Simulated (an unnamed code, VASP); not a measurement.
## Cd2O3: VASP beside the unnamed code

```
Cd O
1.0
     2.67537    4.63388    0.00000
    -2.67537    4.63388    0.00000
     0.00000   -3.08926    4.71657
Cd O
4 6
Direct
  0.35731 0.35731 0.07193
  0.14269 0.14269 0.42807
  0.64269 0.64269 0.92807
  0.85731 0.85731 0.57193
  0.54800 0.95200 0.75000
  0.25000 0.54800 0.75000
  0.95200 0.25000 0.75000
  0.45200 0.04800 0.25000
  0.75000 0.45200 0.25000
  0.04800 0.75000 0.25000
```

Alike in both runs: task single point; functional PBE; k mesh 7 × 7 × 7; no spin polarisation.

```csv
,VASP,unnamed code
version,VASP 6.6.1,unnamed code
potentials or method,"VASP PAW PBE potentials, release 64 (Cd_sv_GW, O)",PAW plane waves
plane-wave cutoff (eV),700,420
occupations,"fermi-dirac, width 0.1 eV",fermi-dirac
valence electrons in the cell,116,116
```

The unnamed code gave:

```
rms of the force components (eV/Å) : 0.192
```

Estimate VASP's values.

rms of the force components (eV/Å): 0.196.

Atom by atom the forces differ by 0.004 eV/Å (rms over components).
